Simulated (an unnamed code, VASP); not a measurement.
## Ti: VASP beside the unnamed code

```xyz
3
Lattice="4.5680 0.0000 0.0000 -2.2840 3.9560 0.0000 0.0000 0.0000 2.8246" Properties=species:S:1:pos:R:3 pbc="T T T"
Ti   -0.2000    0.0000    0.0000
Ti    0.0000    2.6373    1.4123
Ti    2.2840    1.3187    1.4123
```

Alike in both runs: task single point; functional r2SCAN; k mesh 12 × 12 × 16; occupations gaussian, width 0.15 eV; no spin polarisation.

|  | VASP | unnamed code |
| --- | --- | --- |
| version | VASP 6.6.1 | unnamed code |
| potentials or method | VASP PAW PBE potentials, release 64 (Ti_sv) | scalar-relativistic, plane waves, PAW |
| plane-wave cutoff (eV) | 520 | 500 |
| valence electrons in the cell | 36 | 36 |

|  | VASP | unnamed code | unnamed code less VASP |
| --- | --- | --- | --- |
| gap on the k mesh at the Fermi level (eV) | none | none | - |
| pressure (GPa) | 1.5 | 1.0 | -0.41 |
| traceless stress, the component that is largest in VASP (GPa) | 1.11 | 1.09 | -0.026 |
| rms of the force components (eV/Å) | 0.347 | 0.340 | -0.0065 |

VASP's potentials were made for PBE, not for r2SCAN. Atom by atom the forces differ by 0.006 eV/Å (rms over components). A gap of «none» marks a metal or a gap that the smearing closes.

How long it took:

|  | VASP | unnamed code |
| --- | --- | --- |
| wall time | not given | 15 s |
| run on | 1 core | 2 threads |
| processor | Intel Xeon 6975P-C (Granite Rapids) | virtual AMD Turin (Zen 5) |
| launch command | `mpirun -np 1 vasp_std > vasp.out` | `dft run input.yaml --threads 2 --pin off --max-ram 5120MiB --backend cpu --events-out ev --progress --plain --runs-dir out` |

Each run was timed once on a shared host, so it is rough. A time includes anything else that the run computed. The unnamed code was a development build.
